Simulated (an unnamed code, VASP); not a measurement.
## Two plane-wave programs on N

Contents of POSCAR:

```
N
1.0
    3.6290016496      0.0000000000      0.0000000000
   -1.8145008248      3.1428076190      0.0000000000
    0.0000000000      0.0000000000      5.6544000000
N
2
Direct
    0.3333333333      0.6666666667      0.2500000000
    0.6666666667      0.3333333333      0.7500000000
```

INCAR.step1

```
SYSTEM = N
ALGO = Normal
EDIFF = 1E-4
ENCUT = 520
GGA = PE
ISMEAR = 0
ISPIN = 2
LASPH = .True.
LCHARG = .False.
LREAL = .False.
LWAVE = .True.
MAGMOM = 3.2 3.2
NBANDS = 16
NELM = 150
PREC = Accurate
SIGMA = 0.05
```

INCAR.step2

```
SYSTEM = N
ALGO = Normal
EDIFF = 1E-6
ENCUT = 520
ISIF = 2
ISMEAR = 0
ISPIN = 2
ISTART = 1
LASPH = .True.
LCHARG = .False.
LMIXTAU = .True.
LORBIT = 11
LREAL = .False.
LWAVE = .False.
MAGMOM = 3.2 3.2
METAGGA = R2SCAN
NBANDS = 16
NELM = 150
PREC = Accurate
SIGMA = 0.05
```

Contents of KPOINTS:

```
k-points
0
Gamma
  6 6 4
  0 0 0
```

Input for the unnamed code:

```yaml
crystal:
  lattice:
    - [3.6290016496, 0.0, 0.0]
    - [-1.8145008248, 3.142807619, 0.0]
    - [0.0, 0.0, 5.6544]
  atoms:
    - { symbol: "N", position: [0.3333333333, 0.6666666667, 0.25], spin: 3.2 }
    - { symbol: "N", position: [0.6666666667, 0.3333333333, 0.75], spin: 3.2 }
basis:
  ecutwfc: 500
kpoints:
  mp_grid: { grid: [6, 6, 4] }
hamiltonian:
  xc: r2scan
scf:
  occupations: { method: gaussian, width: 0.05 }
output:
  forces: true
  stress: true
  eigenvalues: true
  populations: true
magnetization:
  spin_polarized: true
```

Change from the starting cell: strain +0.000 along x and y, -0.040 along z, atoms carried along.

Alike in both runs: task single point; functional r2SCAN; k mesh 6 × 6 × 4; occupations gaussian, width 0.05 eV; collinear spin.

|  | VASP | unnamed code |
| --- | --- | --- |
| version | VASP 6.6.1 | unnamed code |
| potentials or method | VASP PAW PBE potentials, release 64 (N) | scalar-relativistic, plane waves, PAW |
| plane-wave cutoff (eV) | 520 | 500 |
| valence electrons in the cell | 10 | 10 |

|  | VASP | unnamed code | unnamed code less VASP |
| --- | --- | --- | --- |
| gap on the k mesh at the Fermi level (eV) | 3.78 | 3.78 | -0.003 |
| least direct gap on the mesh (eV) | 3.78 | 3.78 | -0.003 |
| pressure (GPa) | 0.3 | 0.4 | +0.15 |
| traceless stress, the component that is largest in VASP (GPa) | 0.12 | 0.12 | -0.001 |
| net moment per atom (μB) | 3.00 | 3.00 | 0.000 |
| size of the moment on the site where the two differ most (μB) | 1.99 | 2.90 | +0.904 |

VASP's potentials were made for PBE, not for r2SCAN. Site moments also hang on the region over which each program counts them. The unnamed code's warnings: stability check not made.

Time and hardware:

- unnamed code: 11 s of wall time on 1 thread of an Arm Neoverse V1, started by `dft run input.yaml --threads 1 --pin off --max-ram 2560MiB --backend cpu --events-out ev --progress --plain --runs-dir out`.

Each run was timed once on a host shared with other jobs, which can slow it. A time includes anything else that the run computed. The unnamed code was a development build.
